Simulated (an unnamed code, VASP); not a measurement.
## Two plane-wave programs on MnO2

File INCAR:

```
SYSTEM = MnO2
PREC = Accurate
ENCUT = 700
EDIFF = 1E-6
ISMEAR = 0
SIGMA = 0.05
LREAL = .FALSE.
LASPH = .TRUE.
NELM = 200
ALGO = Normal
ISIF = 2
LWAVE = .FALSE.
LCHARG = .FALSE.
ISPIN = 2
MAGMOM = 4 0 0
LORBIT = 11
LMAXMIX = 4
GGA = PE
NBANDS = 24
GGA_COMPAT = .FALSE.
```

File KPOINTS:

```
Automatic mesh
0
G
  12 12 6
  0 0 0
```

POSCAR

```
MnO2
1.0
    2.8565781804      0.0000000000      0.0000000000
   -1.4282890902      2.4738692722      0.0000000000
    0.0000000000      0.0000000000      4.6013740589
Mn O
1 2
Direct
    0.0000000000      0.0000000000      0.5000000000
    0.6666666700      0.3333333300      0.2937074300
    0.3333333300      0.6666666700      0.7062925700
```

Input for the unnamed code:

```yaml
crystal:
  lattice:
    - [2.8565781804, 0.0, 0.0]
    - [-1.4282890902, 2.4738692722, 0.0]
    - [0.0, 0.0, 4.6013740589]
  atoms:
    - { symbol: Mn, position: [0.0, 0.0, 0.5], spin: 4.0 }
    - { symbol: O, position: [0.66666667, 0.33333333, 0.29370743] }
    - { symbol: O, position: [0.33333333, 0.66666667, 0.70629257] }
magnetization:
  spin_polarized: true
basis:
  ecutwfc: 500
  fft_grid_basis: typed
kpoints:
  mp_grid: { grid: [12, 12, 6] }
hamiltonian:
  xc: pbe
scf:
  occupations: { method: gaussian, width: 0.05 }
output:
  forces: true
  stress: true
  eigenvalues: true
  bader: true
  write_density: true
  volumetric_format: npy
  populations: true
  elf: true
```

Alike in both runs: task single point; functional PBE; k mesh 12 × 12 × 6; occupations gaussian, width 0.05 eV; collinear spin.

|  | VASP | unnamed code |
| --- | --- | --- |
| version | VASP 6.6.1 | unnamed code |
| potentials or method | VASP PAW PBE potentials, release 64 (Mn_sv, O) | scalar-relativistic, plane waves, PAW |
| plane-wave cutoff (eV) | 700 | 500 |
| valence electrons in the cell | 27 | 27 |

```csv
,VASP,unnamed code,unnamed code less VASP
gap on the k mesh at the Fermi level (eV),0.83,0.84,+0.010
pressure (GPa),4.4,4.8,+0.36
"traceless stress, the component that is largest in VASP (GPa)",-0.52,-0.41,+0.108
rms of the force components (eV/Å),0.093,0.103,+0.0098
net moment per atom (μB),1.00,1.00,0.000
size of the moment on the site where the two differ most (μB),2.72,2.49,-0.234
```

Site moments also hang on the region over which each program counts them. Atom by atom the forces differ by 0.010 eV/Å (rms over components).

Run times:

- unnamed code: 17 s of wall time on 2 threads of an Arm Neoverse V1, started by `dft run input.yaml --threads 2 --pin off --max-ram 4096MiB --backend cpu --events-out ev --progress --plain --runs-dir out`.

Each run was timed once on a shared host, so it is rough. A run may also have computed things that aren't shown. The unnamed code was a development build. These times show the scale of the cost.
